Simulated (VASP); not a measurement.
# MgS (Immm) in VASP: single point with LDA

Aim: the single point of MgS with LDA.

Everything below comes from runs of VASP 6.6.1. Logs are shortened: lines on timing, memory, paths and dates and some standing lists are left out, and cuts for length are marked.

## Step 1: The cell of the first run

The structure is orthorhombic, space group Immm (No. 71). The conventional cell has a = 3.620 Å, b = 3.664 Å, c = 5.120 Å, α = 90.00°, β = 90.00°, γ = 90.00°. Within 3.4 Å of Mg (site symmetry mmm) lie 6 S at 2.56 to 2.58 Å. Within 3.4 Å of S (site symmetry mmm) lie 6 Mg at 2.56 to 2.58 Å.

## Step 2: Single point, LDA

File INCAR:

```
  ALGO = Normal
  EDIFF = 1E-6
  ENCUT = 600
  GGA_COMPAT = False
  ISIF = 2
  ISMEAR = 0
  LASPH = True
  LCHARG = False
  LREAL = False
  LWAVE = False
  NBANDS = 11
  NELM = 120
  PREC = Accurate
  SIGMA = 0.01
```

File KPOINTS:

```
k-points
0
Gamma
  6 6 6
```

File POSCAR:

```
MgS
1.0
    0.0157157062      2.5751248803      2.5598232082
    2.5751248803      0.0157157062      2.5598232082
    2.5908405865      2.5908405865      0.0000000000
Mg S
1 1
Direct
    0.0000000000      0.0000000000      0.0000000000
    0.5000000000      0.5000000000      0.5000000000
```

Potentials or basis: VASP PAW LDA potentials, release 64 (Mg, S).

The run is started by

```sh
> cat potpaw_LDA.64/Mg/POTCAR potpaw_LDA.64/S/POTCAR > POTCAR
> mpirun -np 1 vasp_std > vasp.out
```

OUTCAR:

```text
EDIFF = 1E-6
   ENCUT = 600
   ISIF = 2
   ISMEAR = 0
   LASPH = True
   LREAL = False
   NELM = 120
   PREC = Accurate

 ion  position               nearest neighbor table
   1  0.000  0.000  0.000-   2 2.56   2 2.56   2 2.58   2 2.58   2 2.58   2 2.58
   2  0.500  0.500  0.500-   1 2.56   1 2.56   1 2.58   1 2.58   1 2.58   1 2.58

  LATTYP: Found a body centered orthorhombic cell.
 ALAT       =     3.6195511657
 B/A-ratio  =     1.0122807298
 C/A-ratio  =     1.4144423389

  Lattice vectors:

 A1 = (   2.5751248803,   0.0157157062,  -2.5598232082)
 A2 = (  -2.5751248803,  -0.0157157062,  -2.5598232082)
 A3 = (   0.0157157062,   2.5751248803,   2.5598232082)

Analysis of symmetry for initial positions (statically):
=====================================================================
 Subroutine PRICEL returns:
 Original cell was already a primitive cell.

 Routine SETGRP: Setting up the symmetry group for a
 body centered orthorhombic supercell.

 Subroutine GETGRP returns: Found  8 space group operations
 (whereof  8 operations were pure point group operations)
 out of a pool of  8 trial point group operations.

The static configuration has the point symmetry D_2h.

Analysis of symmetry for dynamics (positions and initial velocities):
=====================================================================
 Subroutine PRICEL returns:
 Original cell was already a primitive cell.

 Routine SETGRP: Setting up the symmetry group for a
 body centered orthorhombic supercell.

 Subroutine GETGRP returns: Found  8 space group operations
 (whereof  8 operations were pure point group operations)
 out of a pool of  8 trial point group operations.

The dynamic configuration has the point symmetry D_2h.

 Subroutine INISYM returns: Found  8 space group operations
 (whereof  8 operations are pure point group operations),
 and found     1 'primitive' translations

----------------------------------------------------------------------------------------

                                     Primitive cell

  volume of cell :      33.9485

  direct lattice vectors                    reciprocal lattice vectors
     0.015715706  2.575124880  2.559823208    -0.195357587  0.195357587  0.195325989
     2.575124880  0.015715706  2.559823208     0.195357587 -0.195357587  0.195325989
     2.590840587  2.590840587  0.000000000     0.192987559  0.192987559 -0.195325989

  length of vectors
     3.631006746  3.631006746  3.664001895     0.338351024  0.338351024  0.335619781

  position of ions in fractional coordinates (direct lattice)
     0.000000000  0.000000000  0.000000000
     0.500000000  0.500000000  0.500000000

  ion indices of the primitive-cell ions
   primitive index   ion index
                 1           1
                 2           2

----------------------------------------------------------------------------------------

 KPOINTS: k-points

Automatic generation of k-mesh.
 Grid dimensions read from file:
 generate k-points for:    6    6    6

 Generating k-lattice:

  Cartesian coordinates                     Fractional coordinates (reciprocal lattice)
    -0.032559598  0.032559598  0.032554332     0.166666667 -0.000000000  0.000000000
     0.032559598 -0.032559598  0.032554332    -0.000000000  0.166666667  0.000000000
     0.032164593  0.032164593 -0.032554332    -0.000000000 -0.000000000  0.166666667

  Length of vectors
     0.056391837  0.056391837  0.055936630

  Shift w.r.t. Gamma in fractional coordinates (k-lattice)
     0.000000000  0.000000000  0.000000000

 Subroutine IBZKPT returns following result:
 ===========================================

 Found     46 irreducible k-points:

 Following reciprocal coordinates:
            Coordinates               Weight
  0.000000  0.000000  0.000000      1.000000
  0.166667  0.000000  0.000000      4.000000
  0.333333  0.000000  0.000000      4.000000
  0.500000  0.000000  0.000000      2.000000
  0.166667  0.166667  0.000000      2.000000
  0.333333  0.166667  0.000000      4.000000
[... 16 lines left out ...]
 -0.166667  0.333333  0.166667      4.000000
  0.500000  0.500000  0.166667      4.000000
 [... further k-points ...]
   k-points           NKPTS =     46   k-points in BZ     NKDIM =     46   number of bands    NBANDS=     11
   number of dos      NEDOS =    301   number of ions     NIONS =      2
   total plane-waves  NPLWV =  27000
   dimension x,y,z NGX =    30 NGY =   30 NGZ =   30
   dimension x,y,z NGXF=    60 NGYF=   60 NGZF=   60
   ions per type =               1   1
   NGX,Y,Z   is equivalent  to a cutoff of  13.74, 13.74, 13.61 a.u.
   NGXF,Y,Z  is equivalent  to a cutoff of  27.47, 27.47, 27.22 a.u.
 SYSTEM =  unknown system
   PREC   = accura    normal or accurate (medium, high low for compatibility)
   ISTART =      0    job   : 0-new  1-cont  2-samecut
   ICHARG =      2    charge: 1-file 2-atom 10-const
   ISPIN  =      1    spin polarized calculation?
   LNONCOLLINEAR =      F non collinear calculations
   LSORBIT =      F    spin-orbit coupling
   LASPH  =      T    aspherical Exc in radial PAW
   ENCUT  =  600.0 eV  44.10 Ry    6.64 a.u.   7.25  7.25  7.32*2*pi/ulx,y,z
   NELM   =    120;   NELMIN=  2; NELMDL= -5     # of ELM steps
   EDIFF  = 0.1E-05   stopping-criterion for ELM
   LREAL  =      F    real-space projection
[... 7 lines left out ...]
   TEBEG  =    0.0;   TEEND  =   0.0 temperature during run
   PSTRESS=    0.0 pullay stress
   NELECT =       8.0000    total number of electrons
   NUPDOWN=      -1.0000    fix difference up-down
   EMIN   =  10.00;   EMAX   =-10.00  energy-range for DOS
   EFERMI =   0.00;   METHOD = LEGACY
   ISMEAR =     0;   SIGMA  =   0.01  broadening in eV -4-tet -1-fermi 0-gaus
   EFERMI_NEDOS =   21; number of points for ismear=-14 and -15
   IALGO  =     38    algorithm
   IMIX   =      4    mixing-type and parameters
     AMIX     =   0.40;   BMIX     =  1.00
     AMIX_MAG =   1.60;   BMIX_MAG =  1.00
  volume/ion in A,a.u.               =      16.97       114.55
  Fermi-wavevector in a.u.,A,eV,Ry     =   1.011187  1.910866 13.911938  1.022499
  Thomas-Fermi vector in A             =   2.144221
   LORBIT       =      0    0 simple, 1 ext, 2 COOP (PROOUT), +10 PAW based schemes
   GGA     = CA    functional components
   LHFCALC =     F    Hartree Fock is set to
   AEXX    =    0.0000 exact exchange contribution
   IVDW    =     0    specifies the selected vdW correction
   LEPSILON=     F    determine dielectric tensor
   LRPA    =     F    only Hartree local field effects (RPA)
 non-spin polarized calculation
 Gauss-broadening in eV      SIGMA  =   0.01
  energy-cutoff  :      600.00
  volume of cell :       33.95
 maximum number of plane-waves:      1146
 NGX is ok and might be reduce to    30

 number of electron       8.0000001 magnetization

 Free energy of the ion-electron system (eV)
  ---------------------------------------------------
  ext. energy  EPLUGINS =         0.00000000
  ---------------------------------------------------
  free energy    TOTEN  =        -9.58689681 eV

  energy without entropy =       -9.58689681  energy(sigma->0) =       -9.58689681

 E-fermi :   4.1224     XC(G=0): -10.1393

 val. band max:        3.9873407251   @ k =   0.0000   0.0000   0.0000
 cond. band min:       6.5256552450   @ k =   0.5000   0.5000   0.0000
 fundamental gap:      2.5383145199
 Fermi energy:         4.1223518330

 k-point     1 :       0.0000    0.0000    0.0000
  band No.  band energies     occupation
      1      -8.9355      2.00000
      2       3.8731      2.00000
      3       3.9021      2.00000
      4       3.9873      2.00000
      5       7.7034      0.00000
      6      11.6049      0.00000
      7      11.7753      0.00000
      8      11.8150      0.00000
      9      14.1820      0.00000
     10      14.2644      0.00000
     11      16.3537      0.00000

 k-point     2 :       0.1667    0.0000    0.0000
  band No.  band energies     occupation
      1      -8.6485      2.00000
      2       2.2448      2.00000
      3       3.6842      2.00000
      4       3.7451      2.00000
      5       8.7489      0.00000
      6      11.5516      0.00000
      7      11.9067      0.00000
      8      12.0739      0.00000
      9      13.4187      0.00000
     10      13.5417      0.00000
     11      16.3084      0.00000

 k-point     3 :       0.3333    0.0000    0.0000
  band No.  band energies     occupation
      1      -7.9460      2.00000
      2      -0.0988      2.00000
      3       3.3621      2.00000
      4       3.4259      2.00000
      5       8.5645      0.00000
      6      11.0278      0.00000
      7      11.1756      0.00000
      8      13.4419      0.00000
      9      15.3407      0.00000
     10      15.3787      0.00000
     11      15.4964      0.00000

 k-point     4 :       0.5000    0.0000    0.0000
  band No.  band energies     occupation
      1      -7.4861      2.00000
      2      -1.1667      2.00000
      3       3.2218      2.00000
      4       3.2866      2.00000
      5       8.3020      0.00000
      6      10.5822      0.00000
      7      10.7324      0.00000
      8      14.1396      0.00000
      9      16.0931      0.00000
     10      18.4126      0.00000
     11      18.5232      0.00000
[... 239 lines left out ...]
 k-point    22 :      -0.3333    0.3333    0.1667
  band No.  band energies     occupation
      1      -7.1577      2.00000
      2      -0.2252      2.00000
      3       1.0116      2.00000
      4       2.1980      2.00000
      5       9.1229      0.00000
      6      10.4637      0.00000
      7      12.6266      0.00000
      8      12.8510      0.00000
      9      16.1978      0.00000
     10      17.8948      0.00000
     11      19.7871      0.00000

 k-point    23 :      -0.1667    0.3333    0.1667
  band No.  band energies     occupation
      1      -7.4695      2.00000
      2       0.0476      2.00000
      3       1.5774      2.00000
      4       2.5697      2.00000
      5       9.1039      0.00000
      6      10.3791      0.00000
      7      11.0637      0.00000
      8      13.7931      0.00000
      9      15.4820      0.00000
     10      18.8995      0.00000
     11      19.4824      0.00000

 k-point    24 :       0.5000    0.5000    0.1667
  band No.  band energies     occupation
      1      -7.2104      2.00000
      2      -0.2353      2.00000
      3       1.3918      2.00000
      4       2.4248      2.00000
      5       7.5109      0.00000
      6       9.2917      0.00000
      7      14.0333      0.00000
      8      14.2281      0.00000
      9      16.8519      0.00000
     10      18.7600      0.00000
     11      20.0386      0.00000

 [... further k-points ...]
[... 5 lines left out ...]
  --------------------------------------------------------------------------------------
  -------------------------------------------------------------------------------------
  Total       -0.2706052     -0.2706052     -0.1245976     -0.1451369      0.0000000      0.0000000
  in kB      -12.7710441    -12.7710441     -5.8803068     -6.8496463      0.0000000      0.0000000
  external PRESSURE =     -10.4741317 kB  Pullay stress =       0.0000000 kB

 VOLUME and BASIS-vectors are now :
 -----------------------------------------------------------------------------
  energy-cutoff  :      600.00
  volume of cell :       33.95
      direct lattice vectors                 reciprocal lattice vectors
     0.015715706  2.575124880  2.559823208    -0.195357587  0.195357587  0.195325989
     2.575124880  0.015715706  2.559823208     0.195357587 -0.195357587  0.195325989
     2.590840587  2.590840587  0.000000000     0.192987559  0.192987559 -0.195325989

 POSITION                                       TOTAL-FORCE (eV/Angst)
 -----------------------------------------------------------------------------------
      0.00000      0.00000      0.00000         0.000000      0.000000      0.000000
      2.59084      2.59084      2.55982        -0.000000      0.000000      0.000000
 -----------------------------------------------------------------------------------
    total drift:                               -0.000000     -0.000000      0.000000

  FREE ENERGIE OF THE ION-ELECTRON SYSTEM (eV)
  ---------------------------------------------------
  free  energy   TOTEN  =        -9.5868968108 eV

  energy  without entropy=       -9.5868968108  energy(sigma->0) =       -9.58689681
```

Run time: 21 s. Hardware: 1 thread of Intel Xeon (Emerald Rapids), shared host; peak memory 0.16 GiB.

Results:

- Free energy: -9.5869 eV
- Pressure: -1.0 GPa
- Band gap on the k mesh: 2.54 eV (least direct gap 3.72 eV)

Stress tensor (GPa, compression positive):
```
-1.28 -0.68  0.00
-0.68 -1.28  0.00
 0.00  0.00 -0.59
```
